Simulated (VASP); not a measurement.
Write the native input for VASP 6.6.1 that does the following.

| Item | Value |
| --- | --- |
| Task | single point |
| Functional | PBE |
| Potentials or basis | VASP PAW PBE potentials, release 64 (Ba_sv, O, Ti_sv) |
| Cutoff | 600 eV |
| k mesh | 8 × 8 × 8 |
| Occupations | gaussian, width 0.02 eV |
| Spin | no spin polarisation |
| Dipole correction | no |
| Further INCAR settings | ALGO = Normal; EDIFF = 1e-06; NBANDS = 28 |

The structure of BaTiO3 lies in POSCAR:

```
BaTiO3
1.0
    4.0194532082      0.0000000000      0.0000000000
    0.0000000000      4.0194532082      0.0000000000
    0.0000000000      0.0000000000      4.0194532082
Ba O Ti
1 3 1
Direct
    0.0000000000      0.0000000000      0.0000000000
    0.5000000000      0.5000000000      0.0000000000
    0.0000000000      0.5000000000      0.5000000000
    0.5000000000      0.0000000000      0.5000000000
    0.5000000000      0.5000000000      0.5000000000
```

These files were run (other wordings do the same):

INCAR

```
SYSTEM = BaTiO3
  ALGO = Normal
  EDIFF = 1E-6
  ENCUT = 600
  GGA = PE
  GGA_COMPAT = .False.
  ISIF = 2
  ISMEAR = 0
  LASPH = .True.
  LCHARG = .False.
  LREAL = .False.
  LWAVE = .False.
  NBANDS = 28
  NELM = 120
  PREC = Accurate
  SIGMA = 0.02
```

KPOINTS

```
k-points
0
Gamma
  8 8 8
  0 0 0
```

Potentials or basis: VASP PAW PBE potentials, release 64 (Ba_sv, O, Ti_sv).

The run is started by

```bash
$ cat potpaw_PBE.64/Ba_sv/POTCAR potpaw_PBE.64/O/POTCAR potpaw_PBE.64/Ti_sv/POTCAR > POTCAR
$ mpirun -np 1 vasp_std > vasp.out
```

Results of the run:

| Item | Value |
| --- | --- |
| Pressure | 1.5 GPa |
| Band gap on the k mesh | 1.72 eV (least direct gap 1.88 eV) |

Caveat: spin-orbit coupling is left out, which moves the levels of the heavy elements.

It took 90 s on 1 thread of Intel Xeon 8259CL (shared host), peak memory 0.23 GiB.
